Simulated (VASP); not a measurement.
# LiH (a cell with a defect) in VASP: relaxation of the atoms with PBEsol

Aim: the relaxation of the atoms of LiH (a cell with a defect) with PBEsol.

Program: VASP 6.6.1. These are calculated values, not measurements. Logs are shortened: lines on timing, memory, paths and dates and some standing lists are left out, and cuts for length are marked.

### 1 The cell of the first run

The cell holds a defect, 62 atoms: a = 7.960 Å, b = 7.960 Å, c = 7.960 Å, α = 90.00°, β = 90.00°, γ = 90.00°.

### 2 Relaxation of the atoms, PBEsol

File INCAR:

```
SYSTEM = LiH
ALGO = Normal ; EDIFF = 1E-6
EDIFFG = -0.03 ; ENCUT = 520
GGA = PS ; IBRION = 2
ISIF = 2 ; ISMEAR = -1
ISYM = 0 ; LASPH = .TRUE.
LCHARG = .FALSE. ; LREAL = Auto
LWAVE = .FALSE. ; NELM = 80
NSW = 100 ; PREC = Accurate
SIGMA = 0.05
```

File KPOINTS:

```
Automatic mesh
0
Gamma
  1 1 1
  0.25 0.25 0.25
```

File POSCAR:

```
LiH
1.0
    7.9599380000      0.0000000000      0.0000000000
    0.0000000000      7.9599380000      0.0000000000
    0.0000000000      0.0000000000      7.9599380000
H Li
31 31
Direct
    0.2541600000      0.0031050000      0.0024580000
    0.2478180000      0.0017370000      0.4995710000
    0.2501660000      0.5002860000      0.9955110000
    0.7469160000      0.0019880000      0.9982930000
    0.7519470000      0.9972840000      0.5000760000
    0.7552010000      0.5005540000      0.0015840000
    0.7531080000      0.4964450000      0.5011690000
    0.9960360000      0.2431770000      0.9997650000
    0.0010310000      0.2541080000      0.5009050000
    0.9947070000      0.7454530000      0.0036150000
    0.0008140000      0.7517810000      0.5002040000
    0.4996550000      0.2511550000      0.0027300000
    0.5004760000      0.2505620000      0.5059580000
    0.5020790000      0.7466560000      0.0004940000
    0.5004310000      0.7497880000      0.5006820000
    0.9980320000      0.9970140000      0.2481890000
    0.9950510000      0.9998470000      0.7476720000
    0.0012990000      0.4952530000      0.2513390000
    0.9983430000      0.4967740000      0.7497810000
    0.4981900000      0.9983130000      0.2523170000
    0.4986600000      0.0001750000      0.7484890000
    0.4975450000      0.5036720000      0.2514710000
    0.5036640000      0.5019780000      0.7489480000
    0.2490890000      0.2464540000      0.2502970000
    0.2488040000      0.2450720000      0.7483400000
    0.2497450000      0.7440840000      0.2508290000
    0.2493400000      0.7509810000      0.7474910000
    0.7498860000      0.2501980000      0.2522620000
    0.7514800000      0.2447450000      0.7493500000
    0.7540740000      0.7486830000      0.2518170000
    0.7478140000      0.7501400000      0.7519380000
    0.9984870000      0.0002460000      0.0018960000
    0.0017310000      0.0046530000      0.5045750000
    0.9992020000      0.4996230000      0.9987680000
    0.4974290000      0.9972680000      0.0012430000
    0.4973430000      0.0001060000      0.4998020000
    0.4987910000      0.5010380000      0.0006450000
    0.5030560000      0.4969120000      0.5004250000
    0.2496090000      0.2515330000      0.9997900000
    0.2523170000      0.2538810000      0.5017270000
    0.2502700000      0.7512200000      0.0017780000
    0.2484780000      0.7495610000      0.5061800000
    0.7502330000      0.2487920000      0.9960520000
    0.7513480000      0.2488950000      0.4987620000
    0.7538350000      0.7482410000      0.0000160000
    0.7500450000      0.7507150000      0.4982700000
    0.2522960000      0.0013530000      0.2540590000
    0.2451150000      0.9991610000      0.7500320000
    0.2495260000      0.4943490000      0.2529330000
    0.2488080000      0.4998160000      0.7495850000
    0.7470660000      0.9971510000      0.2474110000
    0.7536770000      0.0003230000      0.7431680000
    0.7508380000      0.5046890000      0.2481420000
    0.7493700000      0.4958130000      0.7481370000
    0.0006150000      0.2504670000      0.2493770000
    0.0002130000      0.2479420000      0.7517070000
    0.0002520000      0.7503110000      0.2446830000
    0.0050970000      0.7510730000      0.7547990000
    0.5009880000      0.2460120000      0.2488430000
    0.4983830000      0.2522210000      0.7459760000
    0.5000390000      0.7508220000      0.2443810000
    0.5013970000      0.7460450000      0.7510140000
```

Potentials or basis: VASP PAW PBE potentials, release 64 (H, Li_sv).

On the command line:

```
cat potpaw_PBE.64/H/POTCAR potpaw_PBE.64/Li_sv/POTCAR > POTCAR
mpirun -np 1 vasp_std > vasp.out
```

OUTCAR:

```text
SYSTEM = LiH
   EDIFF = 1E-6
   EDIFFG = -0.03
   ENCUT = 520
   GGA = PS
   IBRION = 2
   ISIF = 2
   ISMEAR = -1
   ISYM = 0
   LASPH = .TRUE.
   LREAL = Auto
   NELM = 80
   NSW = 100
   PREC = Accurate

 ion  position               nearest neighbor table
   1  0.254  0.003  0.002-
   2  0.248  0.002  0.500-
   3  0.250  0.500  0.996-
   4  0.747  0.002  0.998-
   5  0.752  0.997  0.500-
   6  0.755  0.501  0.002-
[... 54 lines left out ...]
  61  0.500  0.751  0.244-
  62  0.501  0.746  0.751-

IMPORTANT INFORMATION: All symmetrisations will be switched off!
NOSYMM: (Re-)initialisation of all symmetry stuff for point group C_1.

----------------------------------------------------------------------------------------

                                     Primitive cell

  volume of cell :     504.3466

  direct lattice vectors                    reciprocal lattice vectors
     7.959938000  0.000000000  0.000000000     0.125629119  0.000000000  0.000000000
     0.000000000  7.959938000  0.000000000     0.000000000  0.125629119  0.000000000
     0.000000000  0.000000000  7.959938000     0.000000000  0.000000000  0.125629119

  length of vectors
     7.959938000  7.959938000  7.959938000     0.125629119  0.125629119  0.125629119

  position of ions in fractional coordinates (direct lattice)
     0.254160000  0.003105000  0.002458000
     0.247818000  0.001737000  0.499571000
     0.250166000  0.500286000  0.995511000
     0.746916000  0.001988000  0.998293000
     0.751947000  0.997284000  0.500076000
     0.755201000  0.500554000  0.001584000
[... 54 lines left out ...]
     0.500039000  0.750822000  0.244381000
     0.501397000  0.746045000  0.751014000

  ion indices of the primitive-cell ions
   primitive index   ion index
                 1           1
                 2           2
                 3           3
                 4           4
                 5           5
                 6           6
[... 54 lines left out ...]
                61          61
                62          62

----------------------------------------------------------------------------------------

 KPOINTS: Automatic mesh

Automatic generation of k-mesh.
 Grid dimensions read from file:
 generate k-points for:    1    1    1

 Generating k-lattice:

  Cartesian coordinates                     Fractional coordinates (reciprocal lattice)
     0.125629119  0.000000000  0.000000000     1.000000000  0.000000000  0.000000000
     0.000000000  0.125629119  0.000000000     0.000000000  1.000000000  0.000000000
     0.000000000  0.000000000  0.125629119     0.000000000  0.000000000  1.000000000

  Length of vectors
     0.125629119  0.125629119  0.125629119

  Shift w.r.t. Gamma in fractional coordinates (k-lattice)
     0.250000000  0.250000000  0.250000000

 Subroutine IBZKPT returns following result:
 ===========================================

 Found      4 irreducible k-points:

 Following reciprocal coordinates:
            Coordinates               Weight
  0.250000  0.250000  0.250000      2.000000
 -0.250000  0.250000  0.250000      2.000000
 -0.250000 -0.250000  0.250000      2.000000
  0.250000 -0.250000  0.250000      2.000000
   k-points           NKPTS =      4   k-points in BZ     NKDIM =      4   number of bands    NBANDS=     94
   number of dos      NEDOS =    301   number of ions     NIONS =     62
   total plane-waves  NPLWV = 216000
   dimension x,y,z NGX =    60 NGY =   60 NGZ =   60
   dimension x,y,z NGXF=   120 NGYF=  120 NGZF=  120
   ions per type =              31  31
   NGX,Y,Z   is equivalent  to a cutoff of  12.53, 12.53, 12.53 a.u.
   NGXF,Y,Z  is equivalent  to a cutoff of  25.06, 25.06, 25.06 a.u.
 SYSTEM =  LiH
   PREC   = accura    normal or accurate (medium, high low for compatibility)
   ISTART =      0    job   : 0-new  1-cont  2-samecut
   ICHARG =      2    charge: 1-file 2-atom 10-const
   ISPIN  =      1    spin polarized calculation?
   LNONCOLLINEAR =      F non collinear calculations
   LSORBIT =      F    spin-orbit coupling
   LASPH  =      T    aspherical Exc in radial PAW
   ENCUT  =  520.0 eV  38.22 Ry    6.18 a.u.  14.80 14.80 14.80*2*pi/ulx,y,z
   NELM   =     80;   NELMIN=  2; NELMDL= -5     # of ELM steps
   EDIFF  = 0.1E-05   stopping-criterion for ELM
   LREAL  =      T    real-space projection
   EDIFFG = -.3E-01   stopping-criterion for IOM
   NSW    =    100    number of steps for IOM
   IBRION =      2    ionic relax: 0-MD 1-quasi-New 2-CG
   NFREE  =      1    steps in history (QN), initial steepest desc. (CG)
   ISIF   =      2    stress and relaxation
   ISYM   =      0    0-nonsym 1-usesym 2-fastsym
   POTIM  = 0.5000    time-step for ionic-motion
   TEBEG  =    0.0;   TEEND  =   0.0 temperature during run
   PSTRESS=    0.0 pullay stress
   NELECT =     124.0000    total number of electrons
   NUPDOWN=      -1.0000    fix difference up-down
   EMIN   =  10.00;   EMAX   =-10.00  energy-range for DOS
   EFERMI =   0.00;   METHOD = LEGACY
   ISMEAR =    -1;   SIGMA  =   0.05  broadening in eV -4-tet -1-fermi 0-gaus
   EFERMI_NEDOS =   21; number of points for ismear=-14 and -15
   IALGO  =     38    algorithm
   IMIX   =      4    mixing-type and parameters
     AMIX     =   0.40;   BMIX     =  1.00
     AMIX_MAG =   1.60;   BMIX_MAG =  1.00
  volume/ion in A,a.u.               =       8.13        54.90
  Fermi-wavevector in a.u.,A,eV,Ry     =   1.025587  1.938078 14.310989  1.051828
  Thomas-Fermi vector in A             =   2.159435
   LORBIT       =      0    0 simple, 1 ext, 2 COOP (PROOUT), +10 PAW based schemes
   GGA     = PS    functional components
   LHFCALC =     F    Hartree Fock is set to
   AEXX    =    0.0000 exact exchange contribution
   IVDW    =     0    specifies the selected vdW correction
   LEPSILON=     F    determine dielectric tensor
   LRPA    =     F    only Hartree local field effects (RPA)
 conjugate gradient relaxation of ions
 non-spin polarized calculation
  energy-cutoff  :      520.00
  volume of cell :      504.35
 maximum number of plane-waves:     13577
   NGX = 29   NGY = 29   NGZ = 29

--------------------------------------- Ionic step        1  -------------------------------------------

 number of electron     123.9999890 magnetization

 Free energy of the ion-electron system (eV)
  ---------------------------------------------------
  ext. energy  EPLUGINS =         0.00000000
  ---------------------------------------------------
  free energy    TOTEN  =      -187.74321584 eV

  energy without entropy =     -187.74321584  energy(sigma->0) =     -187.74321584

------------------------ aborting loop because EDIFF is reached ----------------------------------------

  FORCE on cell =-STRESS in cart. coord.  units (eV):
  Direction    XX          YY          ZZ          XY          YZ          ZX
  --------------------------------------------------------------------------------------
  -------------------------------------------------------------------------------------
  Total       -2.8709348     -0.9454776     -0.7289921     -0.0993448      0.1240859     -0.0121119
  in kB       -9.1202103     -3.0035355     -2.3158177     -0.3155924      0.3941884     -0.0384762
  external PRESSURE =      -4.8131878 kB  Pullay stress =       0.0000000 kB
[... 269 lines left out ...]
  FREE ENERGIE OF THE ION-ELECTRON SYSTEM (eV)
  ---------------------------------------------------
  free  energy   TOTEN  =      -188.4878238906 eV

  energy  without entropy=     -188.4878238905  energy(sigma->0) =     -188.48782389

[... ionic steps 4 to 7 ...]

--------------------------------------- Ionic step        8  -------------------------------------------

 number of electron     123.9999863 magnetization

------------------------ aborting loop because EDIFF is reached ----------------------------------------

  FORCE on cell =-STRESS in cart. coord.  units (eV):
  Direction    XX          YY          ZZ          XY          YZ          ZX
  --------------------------------------------------------------------------------------
  -------------------------------------------------------------------------------------
  Total       -1.2629430     -0.2541578     -0.2314370     -0.0090639      0.0333988     -0.0042147
  in kB       -4.0120401     -0.8073930     -0.7352150     -0.0287935      0.1060992     -0.0133889
  external PRESSURE =      -1.8515494 kB  Pullay stress =       0.0000000 kB
[... 177 lines left out ...]
  energy  without entropy=     -188.5907732541  energy(sigma->0) =     -188.59077325

--------------------------------------- Ionic step       10  -------------------------------------------

 number of electron     123.9999885 magnetization

 Free energy of the ion-electron system (eV)
  ---------------------------------------------------
  ext. energy  EPLUGINS =         0.00000000
  ---------------------------------------------------
  free energy    TOTEN  =      -188.59163687 eV

  energy without entropy =     -188.59163687  energy(sigma->0) =     -188.59163687

 E-fermi :   0.8467     XC(G=0):  -8.5356

 val. band max:       -0.3530045016   @ k =  -0.2500   0.2500   0.2500
 cond. band min:       2.7471665015   @ k =  -0.2500  -0.2500   0.2500
 fundamental gap:      3.1001710031
 Fermi energy:         0.8466964458

 k-point     1 :       0.2500    0.2500    0.2500
  band No.  band energies     occupation
      1     -43.7765      2.00000
      2     -43.7722      2.00000
      3     -43.7710      2.00000
      4     -43.7669      2.00000
      5     -43.6410      2.00000
      6     -43.6292      2.00000
[... 66 lines left out ...]
     73       5.1459      0.00000
     74       5.2066      0.00000

 k-point     2 :      -0.2500    0.2500    0.2500
  band No.  band energies     occupation
      1     -43.7765      2.00000
      2     -43.7722      2.00000
      3     -43.7710      2.00000
      4     -43.7669      2.00000
      5     -43.6410      2.00000
      6     -43.6292      2.00000
[... 66 lines left out ...]
     73       5.1462      0.00000
     74       5.2072      0.00000

 k-point     3 :      -0.2500   -0.2500    0.2500
  band No.  band energies     occupation
      1     -43.7765      2.00000
      2     -43.7722      2.00000
      3     -43.7709      2.00000
      4     -43.7669      2.00000
      5     -43.6410      2.00000
      6     -43.6292      2.00000
[... 66 lines left out ...]
     73       5.1472      0.00000
     74       5.2064      0.00000

 k-point     4 :       0.2500   -0.2500    0.2500
  band No.  band energies     occupation
      1     -43.7765      2.00000
      2     -43.7722      2.00000
      3     -43.7709      2.00000
      4     -43.7669      2.00000
      5     -43.6410      2.00000
      6     -43.6292      2.00000
[... 66 lines left out ...]
     73       5.1468      0.00000
     74       5.2069      0.00000
 [bands above 74 left out]

------------------------ aborting loop because EDIFF is reached ----------------------------------------

  FORCE on cell =-STRESS in cart. coord.  units (eV):
  Direction    XX          YY          ZZ          XY          YZ          ZX
  --------------------------------------------------------------------------------------
  -------------------------------------------------------------------------------------
  Total       -1.1569586     -0.2080096     -0.2033236     -0.0055823      0.0206973      0.0016375
  in kB       -3.6753555     -0.6607921     -0.6459060     -0.0177334      0.0657498      0.0052018
  external PRESSURE =      -1.6606845 kB  Pullay stress =       0.0000000 kB
[... 77 lines left out ...]
  FREE ENERGIE OF THE ION-ELECTRON SYSTEM (eV)
  ---------------------------------------------------
  free  energy   TOTEN  =      -188.5916368682 eV

  energy  without entropy=     -188.5916368681  energy(sigma->0) =     -188.59163687

 reached required accuracy - stopping structural energy minimisation
```

Wall time 70 min (1 thread of Intel Xeon 8259CL, shared host); peak memory 0.6 GiB.

What came out:

| Item | Value |
| --- | --- |
| Free energy | -188.5916 eV |
| Energy gained by relaxing | 13.7 meV/atom |
| Ionic steps | 10 |
| Largest force after relaxing | 0.018 eV/Å |
| Band gap on the k mesh | 3.10 eV |

Forces in eV/Å, atoms in the order of the input:
```
H    0.002  0.001 -0.002
H    0.010 -0.003 -0.004
H    0.007  0.003  0.003
H    0.003  0.001  0.005
H    0.000 -0.001  0.004
H    0.000  0.004  0.001
H   -0.005 -0.004  0.003
H   -0.002 -0.004  0.000
H    0.002 -0.004  0.001
H   -0.008  0.004  0.000
H    0.004 -0.006 -0.002
H    0.001  0.000  0.003
H   -0.004  0.000  0.001
H    0.001 -0.004  0.002
H   -0.005 -0.004 -0.002
H   -0.003 -0.002 -0.009
H   -0.002  0.000  0.004
H    0.005  0.002  0.002
H    0.004  0.002 -0.004
H    0.003  0.002  0.000
H    0.004  0.001  0.000
H   -0.005  0.003  0.001
H   -0.006  0.001 -0.002
H   -0.004  0.000 -0.002
H   -0.002 -0.006 -0.003
H    0.000  0.003 -0.007
H   -0.002  0.001 -0.001
H    0.001  0.006  0.006
H    0.003  0.007  0.000
H   -0.001 -0.004  0.005
H   -0.003 -0.003  0.001
Li  -0.001  0.004  0.001
Li   0.003 -0.007  0.004
Li   0.003  0.003  0.002
Li   0.000 -0.001  0.000
Li  -0.001 -0.001  0.001
Li  -0.004 -0.002  0.000
Li  -0.018 -0.003  0.002
Li   0.001  0.003  0.000
Li  -0.005  0.002 -0.002
Li   0.002 -0.001 -0.001
Li  -0.002 -0.008 -0.001
Li   0.002  0.005 -0.001
Li   0.007  0.000  0.002
Li  -0.002 -0.006  0.001
Li   0.000  0.001  0.000
Li   0.002 -0.003  0.002
Li   0.006 -0.001 -0.004
Li  -0.006  0.003  0.006
Li  -0.002 -0.002 -0.008
Li   0.002  0.002  0.006
Li   0.002  0.002 -0.003
Li   0.003  0.002  0.001
Li   0.002  0.003  0.003
Li   0.002 -0.002 -0.007
Li  -0.001 -0.003  0.008
Li  -0.004  0.009 -0.009
Li   0.003  0.007  0.002
Li   0.001 -0.004 -0.006
Li   0.002 -0.004  0.003
Li   0.001  0.002 -0.004
Li   0.003  0.002  0.002
```

Step by step:
| step | energy change (eV) | largest force (eV/Å) | pressure (GPa) |
| --- | --- | --- | --- |
| 1 | 0.0000 | 1.1312 | -0.48 |
| 2 | -0.3409 | 0.7924 | -0.45 |
| 3 | -0.7446 | 0.5094 | -0.21 |
| 4 | -0.7471 | 0.3863 | -0.24 |
| 5 | -0.7925 | 0.2178 | -0.24 |
| 6 | -0.8385 | 0.1063 | -0.21 |
| 7 | -0.8386 | 0.1186 | -0.21 |
| 8 | -0.8452 | 0.0653 | -0.19 |
| 9 | -0.8476 | 0.0313 | -0.16 |
| 10 | -0.8484 | 0.0182 | -0.17 |

Final structure:
```
H Li
1.0
     7.95994    0.00000    0.00000
     0.00000    7.95994    0.00000
     0.00000    0.00000    7.95994
H Li
31 31
Cartesian
  1.9959 7.9540 0.0030
  2.0127 7.9577 3.9837
  2.0148 3.9727 0.0011
  5.9569 7.9529 7.9583
  5.9490 7.9556 3.9782
  5.9500 3.9723 7.9596
  5.9033 3.9761 3.9782
  0.0053 1.9692 0.0008
  0.0368 1.8809 3.9802
  0.0083 5.9772 0.0021
  0.0368 6.0767 3.9830
  3.9687 1.9900 7.9595
  3.9097 2.0285 3.9804
  3.9691 5.9598 0.0008
  3.9104 5.9247 3.9823
  0.0060 7.9550 1.9790
  0.0051 7.9554 5.9852
  0.0367 3.9720 1.8819
  0.0364 3.9737 6.0799
  3.9673 7.9534 1.9968
  3.9666 7.9545 5.9650
  3.9110 3.9737 2.0326
  3.9110 3.9751 5.9285
  1.9862 2.0131 2.0207
  1.9851 2.0164 5.9439
  1.9848 5.9332 2.0247
  1.9846 5.9359 5.9441
  5.9642 1.9917 1.9976
  5.9636 1.9919 5.9590
  5.9662 5.9549 1.9988
  5.9667 5.9550 5.9600
  7.9439 7.9527 0.0015
  7.9187 7.9585 3.9797
  7.9187 3.9716 0.0005
  3.9896 7.9544 0.0004
  4.0124 7.9550 3.9810
  4.0148 3.9749 0.0003
  4.1458 3.9769 3.9802
  1.9758 1.9594 0.0011
  1.9409 1.8235 3.9825
  1.9751 5.9884 0.0029
  1.9398 6.1319 3.9840
  5.9775 1.9870 7.9599
  6.0556 2.0270 3.9785
  5.9807 5.9593 0.0004
  6.0596 5.9232 3.9804
  1.9750 7.9559 1.9669
  1.9734 7.9562 5.9981
  1.9414 3.9720 1.8267
  1.9395 3.9757 6.1366
  5.9780 7.9523 1.9938
  5.9781 7.9540 5.9648
  6.0579 3.9732 2.0313
  6.0585 3.9730 5.9265
  0.0034 2.0237 2.0312
  0.0036 2.0248 5.9295
  0.0066 5.9200 2.0354
  0.0032 5.9238 5.9312
  3.9760 2.0033 2.0102
  3.9755 2.0044 5.9519
  3.9760 5.9457 2.0108
  3.9756 5.9463 5.9528
```

Caveat: the cutoff is under 1.25 times the usual one of these potentials, so pressure, stress and relaxed cells hold a basis-set (Pulay) error; the PAW data sets were made with another functional, which shifts forces and pressure a little.
